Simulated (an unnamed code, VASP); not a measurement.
# C: VASP beside the unnamed code

The input INCAR:

```
SYSTEM = C
ALGO = Normal ; EDIFF = 1E-7
ENCUT = 520 ; GGA = PE
ISIF = 2 ; ISMEAR = 0
LASPH = .True. ; LCHARG = .True.
LELF = .True. ; LREAL = Auto
LVHAR = .True. ; LWAVE = .False.
NBANDS = 43 ; NELM = 80
PREC = Accurate ; SIGMA = 0.05
```

KPOINTS

```
k-points
0
Gamma
  6 6 6
  0 0 0
```

Contents of POSCAR:

```
C
1.0
    3.5715485858      0.0000000000     -3.5715485858
    0.0000000000      3.5715485858     -3.5715485858
    3.5715485858      3.5715485858      0.0000000000
C
15
Direct
    0.2500000000      0.2500000000      0.2500000000
    0.2500000000      0.7500000000      0.7500000000
    0.2500000000      0.7500000000      0.2500000000
    0.7500000000      0.2500000000      0.7500000000
    0.7500000000      0.2500000000      0.2500000000
    0.7500000000      0.7500000000      0.7500000000
    0.7500000000      0.7500000000      0.2500000000
    0.1250000000      0.1250000000      0.1250000000
    0.1250000000      0.1250000000      0.6250000000
    0.1250000000      0.6250000000      0.1250000000
    0.0449860239      0.6250000000      0.6650069881
    0.6250000000      0.1250000000      0.1250000000
    0.6250000000      0.1250000000      0.6250000000
    0.6250000000      0.6250000000      0.1250000000
    0.6250000000      0.6250000000      0.6250000000
```

Input for the unnamed code:

```yaml
crystal:
  lattice:
    - [3.5715485858, 0.0, -3.5715485858]
    - [0.0, 3.5715485858, -3.5715485858]
    - [3.5715485858, 3.5715485858, 0.0]
  atoms:
    - { symbol: C, position: [0.25, 0.25, 0.25] }
    - { symbol: C, position: [0.25, 0.75, 0.75] }
    - { symbol: C, position: [0.25, 0.75, 0.25] }
    - { symbol: C, position: [0.75, 0.25, 0.75] }
    - { symbol: C, position: [0.75, 0.25, 0.25] }
    - { symbol: C, position: [0.75, 0.75, 0.75] }
    - { symbol: C, position: [0.75, 0.75, 0.25] }
    - { symbol: C, position: [0.125, 0.125, 0.125] }
    - { symbol: C, position: [0.125, 0.125, 0.625] }
    - { symbol: C, position: [0.125, 0.625, 0.125] }
    - { symbol: C, position: [0.0449860239, 0.625, 0.6650069881] }
    - { symbol: C, position: [0.625, 0.125, 0.125] }
    - { symbol: C, position: [0.625, 0.125, 0.625] }
    - { symbol: C, position: [0.625, 0.625, 0.125] }
    - { symbol: C, position: [0.625, 0.625, 0.625] }
basis:
  ecutwfc: 420
kpoints:
  mp_grid: { grid: [6, 6, 6] }
hamiltonian:
  xc: pbe
  pseudopotentials: { kind: paw, paw: { folder: soft_1 } }
scf:
  occupations: { method: gaussian, width: 0.05 }
output:
  forces: true
  stress: true
  eigenvalues: true
```

Change from the starting cell: C vacancy; atom 11 moved 0.000 of the way to it and +0.350 Å across, host rigid.

Alike in both runs: task single point; functional PBE; k mesh 6 × 6 × 6; occupations gaussian, width 0.05 eV; no spin polarisation.

|  | VASP | unnamed code |
| --- | --- | --- |
| version | VASP 6.6.1 | unnamed code |
| potentials or method | VASP PAW PBE potentials, release 64 (C) | scalar-relativistic, plane waves, PAW |
| plane-wave cutoff (eV) | 520 | 420 |
| valence electrons in the cell | 60 | 60 |

VASP gave:

- gap on the k mesh at the Fermi level (eV): none
- pressure (GPa): 3.7
- traceless stress, the component that is largest in VASP (GPa): -11.23
- rms of the force components (eV/Å): 3.725

**Question.** What did the unnamed code give for the same quantities?

**Answer.** gap on the k mesh at the Fermi level (eV): none; pressure (GPa): 2.7; traceless stress, the component that is largest in VASP (GPa): -11.21; rms of the force components (eV/Å): 3.702.

Atom by atom the forces differ by 0.028 eV/Å (rms over components). A gap of «none» marks a metal or a gap that the smearing closes.

Run times:

|  | VASP | unnamed code |
| --- | --- | --- |
| wall time | not given | 4.8 s |
| run on | 1 core | 4 threads |
| processor | Intel Xeon 8259CL | Intel Xeon Platinum 8488C (Sapphire Rapids) |
| launch command | `mpirun -np 1 vasp_std > vasp.out` | `dft run input.yaml --threads 4 --pin off --max-ram 8192MiB --backend cpu --events-out ev --progress --plain --runs-dir out` |

Each time is that of a single run on a host shared with other jobs, which can slow it. A time includes anything else that the run computed. The unnamed code was a development build. These times show the scale of the cost.
